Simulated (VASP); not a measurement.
# Tb2TiSb3 (R-3m) in VASP: single point with PBE

Aim: the single point of Tb2TiSb3 with PBE.

Program: VASP 6.6.1. These are calculated values, not measurements. Logs are shortened: lines on timing, memory, paths and dates and some standing lists are left out, and cuts for length are marked.

### 1 The cell of the first run

The structure is trigonal, space group R-3m (No. 166). The conventional cell has a = 5.422 Å, b = 5.422 Å, c = 20.669 Å, α = 90.00°, β = 90.00°, γ = 120.00°. Within 4.1 Å of Tb (site symmetry 3m) lie 7 Sb at 3.10 to 3.88 Å and 3 Ti at 3.34 Å and 3 Tb at 3.89 Å. Within 3.5 Å of Ti (site symmetry -3m) lie 2 Sb at 2.64 Å and 6 Tb at 3.34 Å. Sb (site symmetry -3m) has 6 Sb at 3.23 Å and 6 Tb at 3.88 Å within 4.3 Å. Sb (site symmetry 3m) has 1 Ti at 2.64 Å and 4 Tb at 3.10 to 3.47 Å and 6 Sb at 3.23 to 3.52 Å within 3.6 Å.

The cell was generated, and may not be a known phase.

### 2 Single point, PBE

INCAR reads:

```
PREC = Accurate
ENCUT = 600
EDIFF = 1E-6
ISMEAR = 0
SIGMA = 0.2
LREAL = False
LASPH = True
NELM = 200
ALGO = Normal
ISIF = 2
LWAVE = False
LCHARG = False
GGA = PE
NBANDS = 42
GGA_COMPAT = False
LMAXMIX = 6
```

KPOINTS reads:

```
regular mesh
0
Gamma
  3 3 3
```

POSCAR reads:

```
Tb2TiSb3
1.0
    2.7109023797      1.5651402207      6.8895118751
   -2.7109023797      1.5651402207      6.8895118751
    0.0000000000     -3.1302804353      6.8895118765
Tb Ti Sb
2 1 3
Direct
    0.2223477232      0.2223477232      0.2223477232
    0.7776522768      0.7776522768      0.7776522768
    0.5000000000      0.5000000000      0.5000000000
    0.0000000000      0.0000000000      0.0000000000
    0.3722936421      0.3722936421      0.3722936421
    0.6277063579      0.6277063579      0.6277063579
```

Potentials or basis: VASP PAW PBE potentials, release 64 (Tb, Ti_sv, Sb).

The run is started by

```console
> cat potpaw_PBE.64/Tb/POTCAR potpaw_PBE.64/Ti_sv/POTCAR potpaw_PBE.64/Sb/POTCAR > POTCAR
> mpirun -np 1 vasp_std > vasp.out
```

OUTCAR:

```text
PREC = Accurate
   ENCUT = 600
   EDIFF = 1E-6
   ISMEAR = 0
   LREAL = False
   LASPH = True
   NELM = 200
   ISIF = 2
   GGA = PE

 ion  position               nearest neighbor table
   1  0.222  0.222  0.222-   5 3.10   6 3.47   6 3.47   6 3.47
   2  0.778  0.778  0.778-   6 3.10   5 3.47   5 3.47   5 3.47
   3  0.500  0.500  0.500-   5 2.64   6 2.64
   4  0.000  0.000  0.000-   6 3.23   5 3.23   6 3.23   6 3.23   5 3.23   5 3.23
   5  0.372  0.372  0.372-   3 2.64   1 3.10   4 3.23   4 3.23   4 3.23   2 3.47   2 3.47   2 3.47
                             6 3.52   6 3.52   6 3.52
   6  0.628  0.628  0.628-   3 2.64   2 3.10   4 3.23   4 3.23   4 3.23   1 3.47   1 3.47   1 3.47
                             5 3.52   5 3.52   5 3.52

  LATTYP: Found a trigonal (rhomboedric) cell.
 ALAT       =     7.5673000139
 COS(alpha) =     0.7433295639

  Lattice vectors:

 A1 = (   2.7109023797,   1.5651402207,   6.8895118751)
 A2 = (  -2.7109023797,   1.5651402207,   6.8895118751)
 A3 = (   0.0000000000,  -3.1302804353,   6.8895118765)

Analysis of symmetry for initial positions (statically):
=====================================================================
 Subroutine PRICEL returns:
 Original cell was already a primitive cell.

 Routine SETGRP: Setting up the symmetry group for a
 trigonal (rhombohedral) supercell.

 Subroutine GETGRP returns: Found 12 space group operations
 (whereof 12 operations were pure point group operations)
 out of a pool of 12 trial point group operations.

The static configuration has the point symmetry D_3d.

Analysis of symmetry for dynamics (positions and initial velocities):
=====================================================================
 Subroutine PRICEL returns:
 Original cell was already a primitive cell.

 Routine SETGRP: Setting up the symmetry group for a
 trigonal (rhombohedral) supercell.

 Subroutine GETGRP returns: Found 12 space group operations
 (whereof 12 operations were pure point group operations)
 out of a pool of 12 trial point group operations.

The dynamic configuration has the point symmetry D_3d.

 Subroutine INISYM returns: Found 12 space group operations
 (whereof 12 operations are pure point group operations),
 and found     1 'primitive' translations

----------------------------------------------------------------------------------------

                                     Primitive cell

  volume of cell :     175.3908

  direct lattice vectors                    reciprocal lattice vectors
     2.710902380  1.565140221  6.889511875     0.184440430  0.106486732  0.048382721
    -2.710902380  1.565140221  6.889511875    -0.184440430  0.106486732  0.048382721
     0.000000000 -3.130280435  6.889511877     0.000000000 -0.212973464  0.048382721

  length of vectors
     7.567300014  7.567300014  7.567300014     0.218400055  0.218400055  0.218400055

  position of ions in fractional coordinates (direct lattice)
     0.222347723  0.222347723  0.222347723
     0.777652277  0.777652277  0.777652277
     0.500000000  0.500000000  0.500000000
     0.000000000  0.000000000  0.000000000
     0.372293642  0.372293642  0.372293642
     0.627706358  0.627706358  0.627706358

  ion indices of the primitive-cell ions
   primitive index   ion index
                 1           1
                 2           2
                 3           3
                 4           4
                 5           5
                 6           6

----------------------------------------------------------------------------------------

 KPOINTS: regular mesh

Automatic generation of k-mesh.
 Grid dimensions read from file:
 generate k-points for:    3    3    3

 Generating k-lattice:

  Cartesian coordinates                     Fractional coordinates (reciprocal lattice)
     0.061480143  0.035495577  0.016127574     0.333333333 -0.000000000  0.000000000
    -0.061480143  0.035495577  0.016127574    -0.000000000  0.333333333  0.000000000
     0.000000000 -0.070991155  0.016127574     0.000000000  0.000000000  0.333333333

  Length of vectors
     0.072800018  0.072800018  0.072800018

  Shift w.r.t. Gamma in fractional coordinates (k-lattice)
     0.000000000  0.000000000  0.000000000

 Subroutine IBZKPT returns following result:
 ===========================================

 Found      6 irreducible k-points:

 Following reciprocal coordinates:
            Coordinates               Weight
  0.000000  0.000000  0.000000      1.000000
  0.333333  0.000000 -0.000000      6.000000
  0.333333  0.333333 -0.000000      6.000000
 -0.333333  0.333333  0.000000      6.000000
  0.333333  0.333333  0.333333      2.000000
 -0.333333  0.333333  0.333333      6.000000
   k-points           NKPTS =      6   k-points in BZ     NKDIM =      6   number of bands    NBANDS=     42
   number of dos      NEDOS =    301   number of ions     NIONS =      6
   total plane-waves  NPLWV = 216000
   dimension x,y,z NGX =    60 NGY =   60 NGZ =   60
   dimension x,y,z NGXF=   120 NGYF=  120 NGZF=  120
   ions per type =               2   1   3
   NGX,Y,Z   is equivalent  to a cutoff of  13.18, 13.18, 13.18 a.u.
   NGXF,Y,Z  is equivalent  to a cutoff of  26.36, 26.36, 26.36 a.u.
 SYSTEM =  unknown system
   PREC   = accura    normal or accurate (medium, high low for compatibility)
   ISTART =      0    job   : 0-new  1-cont  2-samecut
   ICHARG =      2    charge: 1-file 2-atom 10-const
   ISPIN  =      1    spin polarized calculation?
   LNONCOLLINEAR =      F non collinear calculations
   LSORBIT =      F    spin-orbit coupling
   LASPH  =      T    aspherical Exc in radial PAW
   ENCUT  =  600.0 eV  44.10 Ry    6.64 a.u.  15.11 15.11 15.11*2*pi/ulx,y,z
   NELM   =    200;   NELMIN=  2; NELMDL= -5     # of ELM steps
   EDIFF  = 0.1E-05   stopping-criterion for ELM
   LREAL  =      F    real-space projection
[... 7 lines left out ...]
   TEBEG  =    0.0;   TEEND  =   0.0 temperature during run
   PSTRESS=    0.0 pullay stress
   NELECT =      65.0000    total number of electrons
   NUPDOWN=      -1.0000    fix difference up-down
   EMIN   =  10.00;   EMAX   =-10.00  energy-range for DOS
   EFERMI =   0.00;   METHOD = LEGACY
   ISMEAR =     0;   SIGMA  =   0.20  broadening in eV -4-tet -1-fermi 0-gaus
   EFERMI_NEDOS =   21; number of points for ismear=-14 and -15
   IALGO  =     38    algorithm
   IMIX   =      4    mixing-type and parameters
     AMIX     =   0.40;   BMIX     =  1.00
     AMIX_MAG =   1.60;   BMIX_MAG =  1.00
  volume/ion in A,a.u.               =      29.23       197.27
  Fermi-wavevector in a.u.,A,eV,Ry     =   1.175918  2.222163 18.813904  1.382783
  Thomas-Fermi vector in A             =   2.312291
   LORBIT       =      0    0 simple, 1 ext, 2 COOP (PROOUT), +10 PAW based schemes
   GGA     = PE    functional components
   LHFCALC =     F    Hartree Fock is set to
   AEXX    =    0.0000 exact exchange contribution
   IVDW    =     0    specifies the selected vdW correction
   LEPSILON=     F    determine dielectric tensor
   LRPA    =     F    only Hartree local field effects (RPA)
 non-spin polarized calculation
 Gauss-broadening in eV      SIGMA  =   0.20
  energy-cutoff  :      600.00
  volume of cell :      175.39
 maximum number of plane-waves:      5889
   NGX = 31   NGY = 31   NGZ = 31

 number of electron      65.0000007 magnetization

 Free energy of the ion-electron system (eV)
  ---------------------------------------------------
  ext. energy  EPLUGINS =         0.00000000
  ---------------------------------------------------
  free energy    TOTEN  =       -29.38960688 eV

  energy without entropy =      -28.03946842  energy(sigma->0) =      -28.71453765

 E-fermi :   5.4297     XC(G=0):  -9.8435

 val. band max:        5.4260868687   @ k =   0.3333   0.0000  -0.0000
 cond. band min:       5.4332409400   @ k =   0.3333   0.3333   0.3333
 fundamental gap:      0.0071540713
 Fermi energy:         5.4297453562

 k-point     1 :       0.0000    0.0000    0.0000
  band No.  band energies     occupation
      1     -51.4124      2.00000
      2     -38.2571      2.00000
      3     -38.2455      2.00000
      4     -27.7585      2.00000
      5     -27.7585      2.00000
      6     -27.5785      2.00000
[... 34 lines left out ...]
     41       6.1718      0.00000
     42       6.2131      0.00000

 k-point     2 :       0.3333    0.0000   -0.0000
  band No.  band energies     occupation
      1     -51.4124      2.00000
      2     -38.2547      2.00000
      3     -38.2479      2.00000
      4     -27.7587      2.00000
      5     -27.7583      2.00000
      6     -27.5787      2.00000
[... 34 lines left out ...]
     41       6.2835      0.00000
     42       6.9083      0.00000

 k-point     3 :       0.3333    0.3333   -0.0000
  band No.  band energies     occupation
      1     -51.4124      2.00000
      2     -38.2547      2.00000
      3     -38.2479      2.00000
      4     -27.7587      2.00000
      5     -27.7583      2.00000
      6     -27.5787      2.00000
[... 34 lines left out ...]
     41       6.4181      0.00000
     42       6.4694      0.00000

 k-point     4 :      -0.3333    0.3333    0.0000
  band No.  band energies     occupation
      1     -51.4124      2.00000
      2     -38.2513      2.00000
      3     -38.2513      2.00000
      4     -27.7584      2.00000
      5     -27.7584      2.00000
      6     -27.5788      2.00000
[... 34 lines left out ...]
     41       6.2436      0.00000
     42       6.2838      0.00000

 k-point     5 :       0.3333    0.3333    0.3333
  band No.  band energies     occupation
      1     -51.4124      2.00000
      2     -38.2571      2.00000
      3     -38.2456      2.00000
      4     -27.7585      2.00000
      5     -27.7585      2.00000
      6     -27.5785      2.00000
[... 34 lines left out ...]
     41       5.7645      0.01793
     42       6.1771      0.00000

 k-point     6 :      -0.3333    0.3333    0.3333
  band No.  band energies     occupation
      1     -51.4124      2.00000
      2     -38.2546      2.00000
      3     -38.2480      2.00000
      4     -27.7587      2.00000
      5     -27.7583      2.00000
      6     -27.5787      2.00000
[... 34 lines left out ...]
     41       6.3121      0.00000
     42       6.7584      0.00000

------------------------ aborting loop because EDIFF is reached ----------------------------------------

  FORCE on cell =-STRESS in cart. coord.  units (eV):
  Direction    XX          YY          ZZ          XY          YZ          ZX
  --------------------------------------------------------------------------------------
  -------------------------------------------------------------------------------------
  Total        0.0661991      0.0661991      1.9673046      0.0000000      0.0000000      0.0000000
  in kB        0.6047219      0.6047219     17.9711286      0.0000000      0.0000000      0.0000000
  external PRESSURE =       6.3935241 kB  Pullay stress =       0.0000000 kB

 VOLUME and BASIS-vectors are now :
 -----------------------------------------------------------------------------
  energy-cutoff  :      600.00
  volume of cell :      175.39
      direct lattice vectors                 reciprocal lattice vectors
     2.710902380  1.565140221  6.889511875     0.184440430  0.106486732  0.048382721
    -2.710902380  1.565140221  6.889511875    -0.184440430  0.106486732  0.048382721
     0.000000000 -3.130280435  6.889511877     0.000000000 -0.212973464  0.048382721

 POSITION                                       TOTAL-FORCE (eV/Angst)
 -----------------------------------------------------------------------------------
      0.00000      0.00000      4.59560        -0.000000     -0.000000     -0.056643
      0.00000      0.00000     16.07293        -0.000000      0.000000      0.056643
      0.00000      0.00000     10.33427        -0.000000     -0.000000      0.000000
      0.00000      0.00000      0.00000         0.000000     -0.000000      0.000000
      0.00000      0.00000      7.69476        -0.000000     -0.000000     -0.108785
      0.00000      0.00000     12.97377        -0.000000      0.000000      0.108785
 -----------------------------------------------------------------------------------
    total drift:                               -0.000000      0.000000     -0.000000

  FREE ENERGIE OF THE ION-ELECTRON SYSTEM (eV)
  ---------------------------------------------------
  free  energy   TOTEN  =       -29.3896068807 eV

  energy  without entropy=      -28.0394684249  energy(sigma->0) =      -28.71453765
```

Wall time 13 min (1 thread of Intel Xeon (Emerald Rapids), shared host); peak memory 0.56 GiB.

Results:

```
Free energy            : -29.3896 eV
Pressure               : 0.6 GPa
Largest force          : 0.109 eV/Å
Band gap on the k mesh : zero (an odd number of electrons rules out a gap without spin polarisation)
```

Forces on the atoms (eV/Å):
```
Tb   0.000  0.000 -0.057
Tb   0.000  0.000  0.057
Ti   0.000  0.000  0.000
Sb   0.000  0.000  0.000
Sb   0.000  0.000 -0.109
Sb   0.000  0.000  0.109
```

Stress tensor (GPa, compression positive):
```
0.06 0.00 0.00
0.00 0.06 0.00
0.00 0.00 1.80
```

Levels at points of the mesh, in eV from the Fermi level:
```
           k point  band 32  band 33  band 34  band 35  band 36  band 37  band 38  band 39
(0.00, 0.00, 0.00)    -0.04    -0.04    -0.04    -0.01     0.04     0.20     0.20     0.33
```

Caveat: the k points lie up to 0.46 Å⁻¹ apart, too coarse for converged energies and pressures of a metal; spin-orbit coupling is left out, which moves the levels of the heavy elements; an odd number of electrons without spin polarisation forces a metal; a magnetic or distorted state may lie lower; semilocal functionals describe open f shells poorly, which spoils levels, moments and volumes. Spin polarisation is off, so any magnetic state and its effect on volume and gap are missing.
